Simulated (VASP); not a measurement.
# Mg2C3 (C2/m) in VASP: notebook, part 2 of 2

VASP 6.6.1. Earlier steps stand in the parts before.

## (5) Single point, RPBE+D4 (10.58 Å³/atom)

This run uses another cell than the first one, of 10.58 Å³/atom.

INCAR

```
PREC     = Accurate       # precision mode
ENCUT    = 840            # plane-wave cutoff, eV
EDIFF    = 1E-6           # SCF threshold, eV
ISMEAR   = 0              # smearing method
SIGMA    = 0.05           # smearing width, eV
LREAL    = F              # projectors in reciprocal space
LASPH    = T              # aspherical terms in the spheres
NELM     = 120            # most SCF steps
ALGO     = Normal         # electronic algorithm
ISIF     = 2              # what is computed and relaxed
LWAVE    = F              # write WAVECAR
LCHARG   = F              # write CHGCAR
GGA      = RP             # functional
IVDW     = 13             # dispersion correction
NBANDS   = 24             # bands
GGA_COMPAT= F
```

KPOINTS

```
regular mesh
0
Gamma
  8 8 6
```

POSCAR

```
Mg2C3
1.0
    2.3853589899     -2.3081272110      0.0058148645
    2.3853589899      2.3081272110      0.0058148645
   -1.1999960588      0.0000000000      4.8019390982
Mg C
2 3
Direct
    0.8094955679      0.8094955679      0.2015123416
    0.1905044321      0.1905044321      0.7984876584
    0.2989499745      0.2989499745      0.2618220308
    0.7010500255      0.7010500255      0.7381779692
    0.5000000000      0.5000000000      0.5000000000
```

Potentials or basis: VASP PAW PBE potentials, release 64 (Mg_sv, C).

On the command line:

```sh
cat potpaw_PBE.64/Mg_sv/POTCAR potpaw_PBE.64/C/POTCAR > POTCAR
mpirun -np 1 vasp_std > vasp.out
```

OUTCAR:

```text
PREC = Accurate
   ENCUT = 840
   EDIFF = 1E-6
   ISMEAR = 0
   LREAL = F
   LASPH = T
   NELM = 120
   ISIF = 2
   GGA = RP
   IVDW = 13

 ion  position               nearest neighbor table
   1  0.809  0.809  0.202-
   2  0.191  0.191  0.798-
   3  0.299  0.299  0.262-   5 1.33
   4  0.701  0.701  0.738-   5 1.33
   5  0.500  0.500  0.500-   3 1.33   4 1.33

  LATTYP: Found a base centered monoclinic cell.
 ALAT       =     4.7707321549
 B/A-ratio  =     0.9676197012
 C/A-ratio  =     1.0374942165
 COS(beta)  =    -0.2400769770

  Lattice vectors:

 A1 = (   2.3853589899,  -2.3081272110,   0.0058148645)
 A2 = (   2.3853589899,   2.3081272110,   0.0058148645)
 A3 = (  -1.1999960588,   0.0000000000,   4.8019390982)

Analysis of symmetry for initial positions (statically):
=====================================================================
 Subroutine PRICEL returns:
 Original cell was already a primitive cell.
[... 172 lines left out ...]
  free energy    TOTEN  =       -27.86909990 eV

  energy without entropy =      -27.86909990  energy(sigma->0) =      -27.86909990

 E-fermi :   5.2177     XC(G=0): -10.6038

 val. band max:        4.7770578615   @ k =  -0.0000  -0.0000   0.5000
 cond. band min:       6.5496922670   @ k =   0.5000   0.5000   0.0000
 fundamental gap:      1.7726344055
 Fermi energy:         5.2177425571

 k-point     1 :       0.0000    0.0000    0.0000
  band No.  band energies     occupation
      1     -70.5007      2.00000
      2     -70.4961      2.00000
      3     -37.1146      2.00000
      4     -37.0829      2.00000
      5     -37.0712      2.00000
      6     -37.0573      2.00000
[... 637 lines left out ...]
     23      14.6321      0.00000
     24      15.3287      0.00000

 [... further k-points ...]

------------------------ aborting loop because EDIFF is reached ----------------------------------------

  DFT-D4 for vdW energy calculation

  Edisp (eV):   -1.71156

  FORCE on cell =-STRESS in cart. coord.  units (eV):
  Direction    XX          YY          ZZ          XY          YZ          ZX
  --------------------------------------------------------------------------------------
  -------------------------------------------------------------------------------------
  Total       0.70439     0.69545     0.70605     0.00000     0.00000     0.01572
  in kB      21.33030    21.05981    21.38063     0.00000     0.00000     0.47591
  external pressure =       21.26 kB  Pullay stress =        0.00 kB

 VOLUME and BASIS-vectors are now :
 -----------------------------------------------------------------------------
  energy-cutoff  :      840.00
  volume of cell :       52.91
      direct lattice vectors                 reciprocal lattice vectors
     2.385358990 -2.308127211  0.005814865     0.209484440 -0.216625842  0.052349790
     2.385358990  2.308127211  0.005814865     0.209484440  0.216625842  0.052349790
    -1.199996059  0.000000000  4.801939098    -0.000507347  0.000000000  0.208122420

 POSITION                                       TOTAL-FORCE (eV/Angst)
 -----------------------------------------------------------------------------------
      3.62006      0.00000      0.97706         0.002315      0.000000      0.004919
     -0.04934      0.00000      3.83650        -0.002315      0.000000     -0.004919
      1.11202      0.00000      1.26073        -0.012246      0.000000     -0.012508
      2.45870      0.00000      3.55284         0.012246      0.000000      0.012508
      1.78536      0.00000      2.40678        -0.000000      0.000000      0.000000
 -----------------------------------------------------------------------------------
    total drift:                                0.000000      0.000000     -0.000000

  FREE ENERGIE OF THE ION-ELECTRON SYSTEM (eV)
  ---------------------------------------------------
  free  energy   TOTEN  =       -29.5806641173 eV

  energy  without entropy=      -29.5806641173  energy(sigma->0) =      -29.58066412
```

OSZICAR:

```text
N       E                     dE             d eps       ncg     rms          rms(c)
DAV:   1     0.375530681519E+03    0.37553E+03   -0.25364E+04  5544   0.206E+03
DAV:   2     0.361036856033E+01   -0.37192E+03   -0.35516E+03  6320   0.541E+02
DAV:   3    -0.284185216677E+02   -0.32029E+02   -0.31563E+02  9064   0.120E+02
DAV:   4    -0.317278410939E+02   -0.33093E+01   -0.32930E+01  7056   0.357E+01
DAV:   5    -0.319464401888E+02   -0.21860E+00   -0.21859E+00  7680   0.585E+00    0.116E+01
DAV:   6    -0.281663857881E+02    0.37801E+01   -0.54799E+00  6704   0.122E+01    0.519E+00
DAV:   7    -0.278707851098E+02    0.29560E+00   -0.15369E+00  7248   0.649E+00    0.238E+00
DAV:   8    -0.278685455868E+02    0.22395E-02   -0.14996E-01  6368   0.244E+00    0.483E-01
DAV:   9    -0.278685525262E+02   -0.69394E-05   -0.73452E-03  7208   0.671E-01    0.140E-01
DAV:  10    -0.278690175470E+02   -0.46502E-03   -0.16844E-03  7496   0.276E-01    0.806E-02
DAV:  11    -0.278690923129E+02   -0.74766E-04   -0.12002E-04  7040   0.990E-02    0.202E-02
DAV:  12    -0.278690996553E+02   -0.73424E-05   -0.32958E-05  6904   0.498E-02    0.596E-03
DAV:  13    -0.278690998956E+02   -0.24034E-06   -0.10189E-06  5168   0.116E-02
   1 F= -.29580664E+02 E0= -.29580664E+02  d E =-.134760E-37
```

stdout:

```text
POSCAR found type information on POSCAR MgC
 POSCAR found :  2 types and       5 ions
 scaLAPACK will be used
 -----------------------------------------------------------------------------
|                                                                             |
|                                                                             |
|     You enforced a specific xc type in the INCAR file but a different       |
|     I HOPE YOU KNOW WHAT YOU ARE DOING!                                     |
|                                                                             |
 -----------------------------------------------------------------------------

 LDA part: xc-table for (Slater+PW92), standard interpolation
 POSCAR, INCAR and KPOINTS ok, starting setup
 FFT: planning ... GRIDC
 FFT: planning ... GRID_SOFT
 FFT: planning ... GRID
 WAVECAR not read
 entering main loop
```

Run time: 2.5 min. Hardware: 1 thread of Intel Xeon Platinum 8488C (Sapphire Rapids), shared host; peak memory 0.37 GiB.

What came out:

| Property | Result |
| --- | --- |
| Free energy | -29.5807 eV |
| Pressure | 2.1 GPa |
| Largest force | 0.018 eV/Å |
| Band gap on the k mesh | 1.77 eV (least direct gap 2.49 eV) |
| Dispersion energy per atom | -0.342 eV |

Forces on the atoms (eV/Å):
```
Mg   0.002  0.000  0.005
Mg  -0.002  0.000 -0.005
C   -0.012  0.000 -0.013
C    0.012  0.000  0.013
C    0.000  0.000  0.000
```

Caveat: the PAW data sets were made with another functional, which shifts forces and pressure a little.

## (6) Single point, PBE+D4 (10.58 Å³/atom)

This run uses another cell than the first one, of 10.58 Å³/atom.

INCAR

```
ALGO     = Normal         # electronic algorithm
EDIFF    = 1E-6           # SCF threshold, eV
ENCUT    = 840            # plane-wave cutoff, eV
GGA      = PE             # functional
GGA_COMPAT= False        
ISIF     = 2              # what is computed and relaxed
ISMEAR   = 0              # smearing method
IVDW     = 13             # dispersion correction
LASPH    = True           # aspherical terms in the spheres
LCHARG   = True           # write CHGCAR
LELF     = True           # ELF
LREAL    = False          # projectors in reciprocal space
LVHAR    = True         
LWAVE    = False          # write WAVECAR
NBANDS   = 24             # bands
NELM     = 120            # most SCF steps
PREC     = Accurate       # precision mode
SIGMA    = 0.05           # smearing width, eV
```

KPOINTS

```
k-points
0
Gamma
  8 8 6
```

POSCAR

```
Mg2C3
1.0
    2.3772175866     -2.3102964683      0.0018736208
    2.3772175866      2.3102964683      0.0018736208
   -1.2036751148      0.0000000000      4.8171115903
Mg C
2 3
Direct
    0.8090976491      0.8090976491      0.1995426463
    0.1909023509      0.1909023509      0.8004573537
    0.3009250121      0.3009250121      0.2612050244
    0.6990749879      0.6990749879      0.7387949756
    0.5000000000      0.5000000000      0.5000000000
```

Potentials or basis: VASP PAW PBE potentials, release 64 (Mg_sv, C).

On the command line:

```sh
cat potpaw_PBE.64/Mg_sv/POTCAR potpaw_PBE.64/C/POTCAR > POTCAR
mpirun -np 1 vasp_std > vasp.out
```

OUTCAR:

```text
EDIFF = 1E-6
   ENCUT = 840
   GGA = PE
   ISIF = 2
   ISMEAR = 0
   IVDW = 13
   LASPH = True
   LREAL = False
   NELM = 120
   PREC = Accurate

 ion  position               nearest neighbor table
   1  0.809  0.809  0.200-
   2  0.191  0.191  0.800-
   3  0.301  0.301  0.261-   5 1.33
   4  0.699  0.699  0.739-   5 1.33
   5  0.500  0.500  0.500-   3 1.33   4 1.33

  LATTYP: Found a base centered monoclinic cell.
 ALAT       =     4.7544366499
 B/A-ratio  =     0.9718486704
 C/A-ratio  =     1.0443337830
 COS(beta)  =    -0.2416566413

  Lattice vectors:

 A1 = (   2.3772175866,  -2.3102964683,   0.0018736208)
 A2 = (   2.3772175866,   2.3102964683,   0.0018736208)
 A3 = (  -1.2036751148,   0.0000000000,   4.8171115903)

Analysis of symmetry for initial positions (statically):
=====================================================================
 Subroutine PRICEL returns:
 Original cell was already a primitive cell.

 Routine SETGRP: Setting up the symmetry group for a
 base centered monoclinic supercell.

 Subroutine GETGRP returns: Found  4 space group operations
 (whereof  4 operations were pure point group operations)
 out of a pool of  4 trial point group operations.

The static configuration has the point symmetry C_2h.

Analysis of symmetry for dynamics (positions and initial velocities):
=====================================================================
 Subroutine PRICEL returns:
 Original cell was already a primitive cell.

 Routine SETGRP: Setting up the symmetry group for a
 base centered monoclinic supercell.

 Subroutine GETGRP returns: Found  4 space group operations
 (whereof  4 operations were pure point group operations)
[... 124 lines left out ...]
   EFERMI_NEDOS =   21; number of points for ismear=-14 and -15
   IALGO  =     38    algorithm
   IMIX   =      4    mixing-type and parameters
     AMIX     =   0.40;   BMIX     =  1.00
     AMIX_MAG =   1.60;   BMIX_MAG =  1.00
  volume/ion in A,a.u.               =      10.58        71.43
  Fermi-wavevector in a.u.,A,eV,Ry     =   1.384348  2.616038 26.074459  1.916419
  Thomas-Fermi vector in A             =   2.508860
   LORBIT       =      0    0 simple, 1 ext, 2 COOP (PROOUT), +10 PAW based schemes
   GGA     = PE    functional components
   LHFCALC =     F    Hartree Fock is set to
   AEXX    =    0.0000 exact exchange contribution
   IVDW    =    13    specifies the selected vdW correction
   LEPSILON=     F    determine dielectric tensor
   LRPA    =     F    only Hartree local field effects (RPA)
 non-spin polarized calculation
 Gauss-broadening in eV      SIGMA  =   0.05
  energy-cutoff  :      840.00
  volume of cell :       52.92
 maximum number of plane-waves:      2943
   NGX = 15   NGY = 15   NGZ = 23

 number of electron      32.0000006 magnetization

 Free energy of the ion-electron system (eV)
  ---------------------------------------------------
  ext. energy  EPLUGINS =         0.00000000
  ---------------------------------------------------
  free energy    TOTEN  =       -29.59215140 eV

  energy without entropy =      -29.59215140  energy(sigma->0) =      -29.59215140

 E-fermi :   5.0424     XC(G=0): -10.7592

 val. band max:        4.6934178518   @ k =  -0.0000  -0.0000   0.5000
 cond. band min:       6.3587546901   @ k =   0.5000   0.5000   0.0000
 fundamental gap:      1.6653368383
 Fermi energy:         5.0424222938

 k-point     1 :       0.0000    0.0000    0.0000
  band No.  band energies     occupation
      1     -70.4288      2.00000
      2     -70.4239      2.00000
      3     -37.2302      2.00000
      4     -37.1983      2.00000
      5     -37.1858      2.00000
      6     -37.1709      2.00000
[... 637 lines left out ...]
     23      14.4072      0.00000
     24      15.1807      0.00000

 [... further k-points ...]

------------------------ aborting loop because EDIFF is reached ----------------------------------------

  DFT-D4 for vdW energy calculation

  Edisp (eV):   -0.78494

  FORCE on cell =-STRESS in cart. coord.  units (eV):
  Direction    XX          YY          ZZ          XY          YZ          ZX
  --------------------------------------------------------------------------------------
  -------------------------------------------------------------------------------------
  Total       0.73554     0.72901     0.72195     0.00000     0.00000     0.00499
  in kB      22.26798    22.07001    21.85654     0.00000     0.00000     0.15120
  external pressure =       22.06 kB  Pullay stress =        0.00 kB

 VOLUME and BASIS-vectors are now :
 -----------------------------------------------------------------------------
  energy-cutoff  :      840.00
  volume of cell :       52.92
      direct lattice vectors                 reciprocal lattice vectors
     2.377217587 -2.310296468  0.001873621     0.210288512 -0.216422441  0.052545814
     2.377217587  2.310296468  0.001873621     0.210288512  0.216422441  0.052545814
    -1.203675115  0.000000000  4.817111590    -0.000163584  0.000000000  0.207552406

 POSITION                                       TOTAL-FORCE (eV/Angst)
 -----------------------------------------------------------------------------------
      3.60662      0.00000      0.96425         0.001813      0.000000      0.005353
     -0.05586      0.00000      3.85661        -0.001813      0.000000     -0.005353
      1.11632      0.00000      1.25938        -0.009314      0.000000     -0.003137
      2.43444      0.00000      3.56148         0.009314      0.000000      0.003137
      1.77538      0.00000      2.41043         0.000000      0.000000     -0.000000
 -----------------------------------------------------------------------------------
    total drift:                               -0.000000     -0.000000      0.000000

  FREE ENERGIE OF THE ION-ELECTRON SYSTEM (eV)
  ---------------------------------------------------
  free  energy   TOTEN  =       -30.3770931597 eV

  energy  without entropy=      -30.3770931597  energy(sigma->0) =      -30.37709316
```

stdout:

```text
POSCAR found type information on POSCAR MgC
 POSCAR found :  2 types and       5 ions
 scaLAPACK will be used
 LDA part: xc-table for (Slater+PW92), standard interpolation
 POSCAR, INCAR and KPOINTS ok, starting setup
 FFT: planning ... GRIDC
 FFT: planning ... GRID_SOFT
 FFT: planning ... GRID
 WAVECAR not read
 entering main loop
```

Wall time 3.4 min (1 thread of Intel Xeon Platinum 8488C (Sapphire Rapids), shared host); peak memory 0.37 GiB.

What came out:

* Free energy: -30.3771 eV
* Pressure: 2.2 GPa
* Largest force: 0.010 eV/Å
* Band gap on the k mesh: 1.67 eV (least direct gap 2.41 eV)
* Dispersion energy per atom: -0.157 eV

Forces on the atoms (eV/Å):
```
Mg   0.002  0.000  0.005
Mg  -0.002  0.000 -0.005
C   -0.009  0.000 -0.003
C    0.009  0.000  0.003
C    0.000  0.000  0.000
```

A k mesh can miss the band edges. As with any semilocal functional, this PBE gap is likely too small.

## (7) The runs side by side

| level | cell | gap on the mesh (eV) | pressure (GPa) | largest force (eV/Å) |
| --- | --- | --- | --- | --- |
| RPBE+D4 | a = 3.343, b = 3.343, c = 4.983 Å, angles 100.1, 100.1, 88.2°, 5 atoms, atomic positions A | 1.76 | -0.2 | 0.02 |
| PBEsol+D3(BJ) | a = 3.286, b = 3.286, c = 4.898 Å, angles 99.7, 99.7, 88.1°, 5 atoms, atomic positions B | 1.72 | 2.5 | 0.03 |
| PBEsol+D3(BJ) | a = 3.310, b = 3.310, c = 4.931 Å, angles 99.8, 99.8, 88.2°, 5 atoms, atomic positions C | 1.71 | 0.0 | 0.03 |
| RPBE+D4 | a = 3.319, b = 3.319, c = 4.950 Å, angles 99.9, 99.9, 88.1°, 5 atoms, atomic positions D | 1.77 | 2.1 | 0.02 |
| PBE+D4 | a = 3.315, b = 3.315, c = 4.965 Å, angles 100.0, 100.0, 88.4°, 5 atoms, atomic positions E | 1.67 | 2.2 | 0.01 |

Alike in all rows: task single point; potentials or basis VASP PAW PBE potentials, release 64 (Mg_sv, C); no spin polarisation; k mesh 8 × 8 × 6; cutoff (eV) 840; smearing gaussian 0.05 eV.

Caveats: the PAW data sets were made with another functional, which shifts forces and pressure a little (at least some runs).

Absolute energies hang on the potentials; compare differences alone.
